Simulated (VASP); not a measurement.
Write the native input for VASP 6.6.1 that does the following.

- Task: single point
- Functional: PBEsol
- Potentials or basis: VASP PAW PBE potentials, release 64 (Al, Co)
- Cutoff: 520 eV
- k mesh: 22 × 22 × 22
- Occupations: gaussian, width 0.15 eV
- Spin: no spin polarisation
- Dipole correction: no
- Further INCAR settings: ALGO = Fast; EDIFF = 1e-07; NBANDS = 13

The structure of AlCo lies in POSCAR:

```
AlCo
1.0
    2.8225855360      0.0000000000      0.0000000000
    0.0000000000      2.8225855360      0.0000000000
    0.0000000000      0.0000000000      2.9637148128
Al Co
1 1
Direct
    0.0000000000      0.0000000000      0.0000000000
    0.5000000000      0.5000000000      0.5000000000
```

This cell differs from its parent crystal: strain +0.000 along x and y, +0.050 along z.

The input as run:

INCAR

```
SYSTEM = AlCo
PREC     = Accurate       ! precision mode
ENCUT    = 520            ! plane-wave cutoff, eV
EDIFF    = 1E-7           ! SCF threshold, eV
ISMEAR   = 0              ! smearing method
SIGMA    = 0.15           ! smearing width, eV
LREAL    = .False.        ! projectors in reciprocal space
LASPH    = .True.         ! aspherical terms in the spheres
NELM     = 80             ! most SCF steps
ALGO     = Fast           ! electronic algorithm
ISIF     = 2              ! what is computed and relaxed
LWAVE    = .False.        ! write WAVECAR
LCHARG   = .True.         ! write CHGCAR
GGA      = PS             ! functional
LELF     = .True.         ! ELF
LVHAR    = .True.       
NBANDS   = 13             ! bands
```

KPOINTS

```
regular mesh
0
Gamma
  22 22 22
  0 0 0
```

Potentials or basis: VASP PAW PBE potentials, release 64 (Al, Co).

Launch:

```console
$ cat potpaw_PBE.64/Al/POTCAR potpaw_PBE.64/Co/POTCAR > POTCAR
$ mpirun -np 1 vasp_std > vasp.out
```

Results of the run:

```yaml
Pressure: -8.1 GPa
Band_gap_on_the_k_mesh: zero (bands 6 and 7 overlap by 2.58 eV)
```

Caveat: the cell differs from its parent crystal (strain +0.000 along x and y, +0.050 along z); the cell stands under tension; the PAW data sets were made with another functional, which shifts forces and pressure a little; the run has no spin polarisation.

Run time: 5.4 min on 1 thread of Intel Xeon 8259CL, on a shared host, peak memory 0.41 GiB.
